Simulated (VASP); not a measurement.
# Mo (Pm-3m) in VASP: single point with PBEsol

Aim: the single point of Mo with PBEsol.

All numbers are computed with VASP 6.6.1; they aren't measurements. Logs are shortened: lines on timing, memory, paths and dates and some standing lists are left out, and cuts for length are marked.

## Step 1: The cell of the first run

It takes space group Pm-3m (No. 221, cubic). The conventional cell has a = 3.969 Å, b = 3.969 Å, c = 3.969 Å, α = 90.00°, β = 90.00°, γ = 90.00°. Within 3.7 Å of Mo (site symmetry 4/mmm) lie 8 Mo at 2.81 Å.

## Step 2: Single point, PBEsol

The input, INCAR:

```
SYSTEM = Mo
ALGO = Normal ; EDIFF = 1E-6
ENCUT = 500 ; GGA = PS
GGA_COMPAT = .False. ; ISIF = 2
ISMEAR = 1 ; LASPH = .True.
LCHARG = .False. ; LREAL = .False.
LWAVE = .False. ; NBANDS = 28
NELM = 120 ; PREC = Accurate
SIGMA = 0.05
```

The input, KPOINTS:

```
k-points
0
Gamma
  6 6 6
  0 0 0
```

The input, POSCAR:

```
Mo
1.0
    3.9692950000      0.0000000000      0.0000000000
    0.0000000000      3.9692950000      0.0000000000
    0.0000000000      0.0000000000      3.9692950000
Mo
3
Direct
    0.0000000000      0.5000000000      0.5000000000
    0.5000000000      0.5000000000      0.0000000000
    0.5000000000      0.0000000000      0.5000000000
```

Potentials or basis: VASP PAW PBE potentials, release 64 (Mo_sv).

Launch:

```
$ cat potpaw_PBE.64/Mo_sv/POTCAR > POTCAR
$ mpirun -np 1 vasp_std > vasp.out
```

OUTCAR:

```text
SYSTEM = Mo
   EDIFF = 1E-6
   ENCUT = 500
   GGA = PS
   ISIF = 2
   ISMEAR = 1
   LASPH = .True.
   LREAL = .False.
   NELM = 120
   PREC = Accurate

 ion  position               nearest neighbor table
   1  0.000  0.500  0.500-   2 2.81   3 2.81   2 2.81   3 2.81   2 2.81   3 2.81   2 2.81   3 2.81

   2  0.500  0.500  0.000-   1 2.81   3 2.81   1 2.81   3 2.81   3 2.81   3 2.81   1 2.81   1 2.81

   3  0.500  0.000  0.500-   1 2.81   2 2.81   2 2.81   1 2.81   2 2.81   2 2.81   1 2.81   1 2.81

  LATTYP: Found a simple cubic cell.
 ALAT       =     3.9692950000

  Lattice vectors:

 A1 = (   3.9692950000,   0.0000000000,   0.0000000000)
 A2 = (   0.0000000000,   3.9692950000,   0.0000000000)
 A3 = (   0.0000000000,   0.0000000000,   3.9692950000)

Analysis of symmetry for initial positions (statically):
=====================================================================
 Subroutine PRICEL returns:
 Original cell was already a primitive cell.

 Routine SETGRP: Setting up the symmetry group for a
 simple cubic supercell.

 Subroutine GETGRP returns: Found 48 space group operations
 (whereof 48 operations were pure point group operations)
 out of a pool of 48 trial point group operations.

The static configuration has the point symmetry O_h .

Analysis of symmetry for dynamics (positions and initial velocities):
=====================================================================
 Subroutine PRICEL returns:
 Original cell was already a primitive cell.

 Routine SETGRP: Setting up the symmetry group for a
 simple cubic supercell.

 Subroutine GETGRP returns: Found 48 space group operations
 (whereof 48 operations were pure point group operations)
 out of a pool of 48 trial point group operations.

The dynamic configuration has the point symmetry O_h .

 Subroutine INISYM returns: Found 48 space group operations
 (whereof 48 operations are pure point group operations),
 and found     1 'primitive' translations

----------------------------------------------------------------------------------------

                                     Primitive cell

  volume of cell :      62.5374

  direct lattice vectors                    reciprocal lattice vectors
     3.969295000  0.000000000  0.000000000     0.251933908  0.000000000  0.000000000
     0.000000000  3.969295000  0.000000000     0.000000000  0.251933908  0.000000000
     0.000000000  0.000000000  3.969295000     0.000000000  0.000000000  0.251933908

  length of vectors
     3.969295000  3.969295000  3.969295000     0.251933908  0.251933908  0.251933908

  position of ions in fractional coordinates (direct lattice)
     0.000000000  0.500000000  0.500000000
     0.500000000  0.500000000  0.000000000
     0.500000000  0.000000000  0.500000000

  ion indices of the primitive-cell ions
   primitive index   ion index
                 1           1
                 2           2
                 3           3

----------------------------------------------------------------------------------------

 KPOINTS: k-points

Automatic generation of k-mesh.
 Grid dimensions read from file:
 generate k-points for:    6    6    6

 Generating k-lattice:

  Cartesian coordinates                     Fractional coordinates (reciprocal lattice)
     0.041988985  0.000000000  0.000000000     0.166666667  0.000000000  0.000000000
     0.000000000  0.041988985  0.000000000     0.000000000  0.166666667  0.000000000
     0.000000000  0.000000000  0.041988985     0.000000000  0.000000000  0.166666667

  Length of vectors
     0.041988985  0.041988985  0.041988985

  Shift w.r.t. Gamma in fractional coordinates (k-lattice)
     0.000000000  0.000000000  0.000000000

 Subroutine IBZKPT returns following result:
 ===========================================

 Found     20 irreducible k-points:

 Following reciprocal coordinates:
            Coordinates               Weight
  0.000000  0.000000  0.000000      1.000000
  0.166667  0.000000  0.000000      6.000000
  0.333333  0.000000  0.000000      6.000000
  0.500000  0.000000  0.000000      3.000000
  0.166667  0.166667  0.000000     12.000000
  0.333333  0.166667  0.000000     24.000000
[... 12 lines left out ...]
  0.500000  0.500000  0.333333      6.000000
  0.500000  0.500000  0.500000      1.000000
   k-points           NKPTS =     20   k-points in BZ     NKDIM =     20   number of bands    NBANDS=     28
   number of dos      NEDOS =    301   number of ions     NIONS =      3
   total plane-waves  NPLWV =  27000
   dimension x,y,z NGX =    30 NGY =   30 NGZ =   30
   dimension x,y,z NGXF=    60 NGYF=   60 NGZF=   60
   ions per type =               3
   NGX,Y,Z   is equivalent  to a cutoff of  12.56, 12.56, 12.56 a.u.
   NGXF,Y,Z  is equivalent  to a cutoff of  25.13, 25.13, 25.13 a.u.
 SYSTEM =  Mo
   PREC   = accura    normal or accurate (medium, high low for compatibility)
   ISTART =      0    job   : 0-new  1-cont  2-samecut
   ICHARG =      2    charge: 1-file 2-atom 10-const
   ISPIN  =      1    spin polarized calculation?
   LNONCOLLINEAR =      F non collinear calculations
   LSORBIT =      F    spin-orbit coupling
   LASPH  =      T    aspherical Exc in radial PAW
   ENCUT  =  500.0 eV  36.75 Ry    6.06 a.u.   7.24  7.24  7.24*2*pi/ulx,y,z
   NELM   =    120;   NELMIN=  2; NELMDL= -5     # of ELM steps
   EDIFF  = 0.1E-05   stopping-criterion for ELM
   LREAL  =      F    real-space projection
   EDIFFG = 0.1E-04   stopping-criterion for IOM
   NSW    =      0    number of steps for IOM
   IBRION =     -1    ionic relax: 0-MD 1-quasi-New 2-CG
   NFREE  =      0    steps in history (QN), initial steepest desc. (CG)
   ISIF   =      2    stress and relaxation
   ISYM   =      2    0-nonsym 1-usesym 2-fastsym
   POTIM  = 0.5000    time-step for ionic-motion
   TEBEG  =    0.0;   TEEND  =   0.0 temperature during run
   PSTRESS=    0.0 pullay stress
   NELECT =      42.0000    total number of electrons
   NUPDOWN=      -1.0000    fix difference up-down
   EMIN   =  10.00;   EMAX   =-10.00  energy-range for DOS
   EFERMI =   0.00;   METHOD = LEGACY
   ISMEAR =     1;   SIGMA  =   0.05  broadening in eV -4-tet -1-fermi 0-gaus
   EFERMI_NEDOS =   21; number of points for ismear=-14 and -15
   IALGO  =     38    algorithm
   IMIX   =      4    mixing-type and parameters
     AMIX     =   0.40;   BMIX     =  1.00
     AMIX_MAG =   1.60;   BMIX_MAG =  1.00
  volume/ion in A,a.u.               =      20.85       140.67
  Fermi-wavevector in a.u.,A,eV,Ry     =   1.433655  2.709214 27.964948  2.055366
  Thomas-Fermi vector in A             =   2.553149
   LORBIT       =      0    0 simple, 1 ext, 2 COOP (PROOUT), +10 PAW based schemes
   GGA     = PS    functional components
   LHFCALC =     F    Hartree Fock is set to
   AEXX    =    0.0000 exact exchange contribution
   IVDW    =     0    specifies the selected vdW correction
   LEPSILON=     F    determine dielectric tensor
   LRPA    =     F    only Hartree local field effects (RPA)
 non-spin polarized calculation
 Methfessel and Paxton  Order N= 1 SIGMA  =   0.05
  energy-cutoff  :      500.00
  volume of cell :       62.54
 maximum number of plane-waves:      1622
 NGX is ok and might be reduce to    30
   NGX = 15   NGY = 15   NGZ = 15

 number of electron      42.0000016 magnetization

 Free energy of the ion-electron system (eV)
  ---------------------------------------------------
  ext. energy  EPLUGINS =         0.00000000
  ---------------------------------------------------
  free energy    TOTEN  =       -31.24967852 eV

  energy without entropy =      -31.24968329  energy(sigma->0) =      -31.24968011

 E-fermi :   7.9185     XC(G=0): -11.7552

 val. band max:        7.9011809793   @ k =   0.3333   0.1667   0.1667
 cond. band min:       7.9980318222   @ k =   0.3333   0.3333   0.3333
 fundamental gap:      0.0968508430
 Fermi energy:         7.9185159713

 k-point     1 :       0.0000    0.0000    0.0000
  band No.  band energies     occupation
      1     -52.7994      2.00000
      2     -52.5565      2.00000
      3     -52.5565      2.00000
      4     -27.2269      2.00000
      5     -27.2269      2.00000
      6     -27.2269      2.00000
[... 20 lines left out ...]
     27      12.6465      0.00000
     28      12.6466      0.00000

 k-point     2 :       0.1667    0.0000    0.0000
  band No.  band energies     occupation
      1     -52.7852      2.00000
      2     -52.5710      2.00000
      3     -52.5564      2.00000
      4     -27.1934      2.00000
      5     -27.1934      2.00000
      6     -27.1726      2.00000
[... 20 lines left out ...]
     27      11.6153      0.00000
     28      11.7051      0.00000

 k-point     3 :       0.3333    0.0000    0.0000
  band No.  band energies     occupation
      1     -52.7484      2.00000
      2     -52.6081      2.00000
      3     -52.5560      2.00000
      4     -27.1130      2.00000
      5     -27.1130      2.00000
      6     -27.0201      2.00000
[... 20 lines left out ...]
     27      10.4046      0.00000
     28      10.9656      0.00000

 k-point     4 :       0.5000    0.0000    0.0000
  band No.  band energies     occupation
      1     -52.7189      2.00000
      2     -52.6378      2.00000
      3     -52.5559      2.00000
      4     -27.0606      2.00000
      5     -27.0606      2.00000
      6     -26.8152      2.00000
[... 454 lines left out ...]
     27      10.4824      0.00000
     28      10.8935      0.00000

 k-point    19 :       0.5000    0.5000    0.3333
  band No.  band energies     occupation
      1     -52.6363      2.00000
      2     -52.6362      2.00000
      3     -52.6362      2.00000
      4     -27.5052      2.00000
      5     -27.1226      2.00000
      6     -27.0690      2.00000
[... 20 lines left out ...]
     27      10.2124      0.00000
     28      11.1089      0.00000

 k-point    20 :       0.5000    0.5000    0.5000
  band No.  band energies     occupation
      1     -52.6360      2.00000
      2     -52.6360      2.00000
      3     -52.6360      2.00000
      4     -27.5739      2.00000
      5     -27.1220      2.00000
      6     -27.1220      2.00000
[... 20 lines left out ...]
     27      10.6055      0.00000
     28      10.6055      0.00000

------------------------ aborting loop because EDIFF is reached ----------------------------------------

  FORCE on cell =-STRESS in cart. coord.  units (eV):
  Direction    XX          YY          ZZ          XY          YZ          ZX
  --------------------------------------------------------------------------------------
  -------------------------------------------------------------------------------------
  Total       -9.0049492     -9.0049492     -9.0049492     -0.0000000      0.0000000     -0.0000000
  in kB     -230.7021905   -230.7021905   -230.7021905     -0.0000000      0.0000000     -0.0000000
  external PRESSURE =    -230.7021905 kB  Pullay stress =       0.0000000 kB

 VOLUME and BASIS-vectors are now :
 -----------------------------------------------------------------------------
  energy-cutoff  :      500.00
  volume of cell :       62.54
      direct lattice vectors                 reciprocal lattice vectors
     3.969295000  0.000000000  0.000000000     0.251933908  0.000000000  0.000000000
     0.000000000  3.969295000  0.000000000     0.000000000  0.251933908  0.000000000
     0.000000000  0.000000000  3.969295000     0.000000000  0.000000000  0.251933908

 POSITION                                       TOTAL-FORCE (eV/Angst)
 -----------------------------------------------------------------------------------
      0.00000      1.98465      1.98465         0.000000      0.000000      0.000000
      1.98465      1.98465      0.00000         0.000000      0.000000      0.000000
      1.98465      0.00000      1.98465         0.000000      0.000000      0.000000
 -----------------------------------------------------------------------------------
    total drift:                                0.000000      0.000000     -0.000000

  FREE ENERGIE OF THE ION-ELECTRON SYSTEM (eV)
  ---------------------------------------------------
  free  energy   TOTEN  =       -31.2496785165 eV

  energy  without entropy=      -31.2496832937  energy(sigma->0) =      -31.24968011
```

Wall time 44 s (1 thread of Intel Xeon Platinum 8375C at 2.90GHz (Ice Lake), shared host); peak memory 0.17 GiB.

What came out:

```
Free energy            : -31.2497 eV
Pressure               : -23.1 GPa
Band gap on the k mesh : zero (band 21 reaches 9.29 eV, above the bottom of band 22 at 7.50 eV)
```

Caveat: the PAW data sets were made with another functional, which shifts forces and pressure a little.
